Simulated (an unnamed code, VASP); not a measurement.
# OsPd in VASP and in the unnamed code

File INCAR:

```
PREC = Accurate
ENCUT = 600
EDIFF = 1E-7
ISMEAR = -1
SIGMA = 0.1334
LREAL = False
LASPH = True
NELM = 120
ALGO = Normal
ISIF = 3
LWAVE = False
LCHARG = False
IBRION = 2
NSW = 60
EDIFFG = -0.01
GGA_COMPAT = False
NELMIN = 4
```

File KPOINTS:

```
Automatic mesh
0
Gamma
  5 5 5
```

POSCAR

```
OsPd
1.0
    3.7813360000      0.0000000000      0.0000000000
   -0.0356370000      3.7811650000      0.0000000000
   -0.0356370000     -0.0359780000      3.7809950000
Os Pd
1 1
Direct
    0.0000000000      0.0000000000      0.0000000000
    0.5000000000      0.5000000000      0.5000000000
```

Input for the unnamed code:

```yaml
crystal:
  lattice:
    - [3.781336, 0.0, 0.0]
    - [-0.035637, 3.781165, 0.0]
    - [-0.035637, -0.035978, 3.780995]
  atoms:
    - { symbol: Os, position: [0.0, 0.0, 0.0] }
    - { symbol: Pd, position: [0.5, 0.5, 0.5] }
  symmetry: { tolerance: 0.0003 }
kpoints:
  mp_grid: { grid: [5, 5, 5], shift: [0, 0, 0] }
magnetization:
  spin_polarized: false
scf:
  occupations: { method: fermi_dirac, width: 0.1334 }
hamiltonian:
  pseudopotentials: { kind: paw }
  xc: lda
basis:
  ecutwfc: 420
output:
  forces: true
  stress: true
  eigenvalues: true
relax:
  max_steps: 40
  cell: {}
```

Alike in both runs: task relaxation of cell and atoms; functional LDA; k mesh 5 × 5 × 5; occupations fermi-dirac, width 0.1334 eV; no spin polarisation.

|  | VASP | unnamed code |
| --- | --- | --- |
| version | VASP 6.6.1 | unnamed code |
| potentials or method | VASP PAW LDA potentials, release 64 (Os, Pd) | PAW plane waves |
| plane-wave cutoff (eV) | 600 | 420 |
| valence electrons in the cell | 18 | 34 |

The unnamed code gave:

- gap on the k mesh at the Fermi level, each at its own relaxed structure (eV): none
- relaxed volume (Å³/atom): 14.09
- relaxed length of the cell vector where the two differ most in proportion (Å): 3.043

Q: Estimate VASP's values.

A: gap on the k mesh at the Fermi level, each at its own relaxed structure (eV): none; relaxed volume (Å³/atom): 14.12; relaxed length of the cell vector where the two differ most in proportion (Å): 3.045.

LDA's correlation is that of Perdew and Zunger in VASP and of Perdew and Wang (1992) in the unnamed code. A gap of «none» marks a metal or a gap that the smearing closes. VASP's potentials hold 18 valence electrons a cell and the unnamed code's 34, so a difference there can come from the potentials and not from the codes. The unnamed code's warnings: structure snapped to symmetry.

Neither program's run includes spin-orbit coupling. Noted on VASP's run: the volume moved by over 15 %.

Run times:

- unnamed code: 9.8 s of wall time on 1 thread of an Arm Neoverse V2, started by `dft run input.yaml --threads 1 --pin off --max-ram 2560MiB --backend cpu --events-out ev --progress --plain --runs-dir out`.

Each run was timed once on a host shared with other jobs, which can slow it. The unnamed code's time covers its whole relaxation, of 9 steps. The unnamed code was a development build.
